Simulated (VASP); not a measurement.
Wanted: the native input for a VASP 6.6.1 run.

```yaml
Task: single point
Functional: PBE
Potentials_or_basis: VASP PAW PBE potentials, release 64 (Li_sv, Nb_sv, O)
Cutoff: 750 eV
k_mesh: 6 × 6 × 6
Occupations: gaussian, width 0.02 eV
Spin: no spin polarisation
Dipole_correction: no
Further_INCAR_settings: ALGO = Normal; EDIFF = 1e-06; NBANDS = 45
```

The structure of LiNbO3 lies in POSCAR:

```
LiNbO3
1.0
    2.5943019545      1.4978209318      4.6703103698
   -2.5943019545      1.4978209318      4.6703103698
    0.0000000000     -2.9956418635      4.6703103698
Li Nb O
2 2 6
Direct
    0.2816315958      0.2816315958      0.2816315958
    0.7816315958      0.7816315958      0.7816315958
    0.0003606267      0.0003606267      0.0003606267
    0.5003606267      0.5003606267      0.5003606267
    0.1106045634      0.3581129874      0.7211052266
    0.7211052266      0.1106045634      0.3581129874
    0.3581129874      0.7211052266      0.1106045634
    0.2211052266      0.8581129874      0.6106045634
    0.8581129874      0.6106045634      0.2211052266
    0.6106045634      0.2211052266      0.8581129874
```

One way to write it, as run:

INCAR

```
SYSTEM = LiNbO3
PREC     = Accurate       ! precision mode
ENCUT    = 750            ! plane-wave cutoff, eV
EDIFF    = 1E-6           ! SCF threshold, eV
ISMEAR   = 0              ! smearing method
SIGMA    = 0.02           ! smearing width, eV
LREAL    = .False.        ! projectors in reciprocal space
LASPH    = .True.         ! aspherical terms in the spheres
NELM     = 120            ! most SCF steps
ALGO     = Normal         ! electronic algorithm
ISIF     = 2              ! what is computed and relaxed
LWAVE    = .False.        ! write WAVECAR
LCHARG   = .True.         ! write CHGCAR
GGA      = PE             ! functional
LELF     = .True.         ! ELF
LVHAR    = .True.       
NBANDS   = 45             ! bands
GGA_COMPAT= .False.
```

KPOINTS

```
Automatic mesh
0
Gamma
  6 6 6
  0 0 0
```

Potentials or basis: VASP PAW PBE potentials, release 64 (Li_sv, Nb_sv, O).

Command:

```bash
$ cat potpaw_PBE.64/Li_sv/POTCAR potpaw_PBE.64/Nb_sv/POTCAR potpaw_PBE.64/O/POTCAR > POTCAR
$ mpirun -np 1 vasp_std > vasp.out
```

It gave:

- Pressure: -0.4 GPa
- Largest force: 0.010 eV/Å
- Band gap on the k mesh: 3.55 eV (least direct gap 3.57 eV)

It took 7.7 min on 1 thread of Oxide Virtual Turin-like Processor (shared host), peak memory 0.45 GiB.
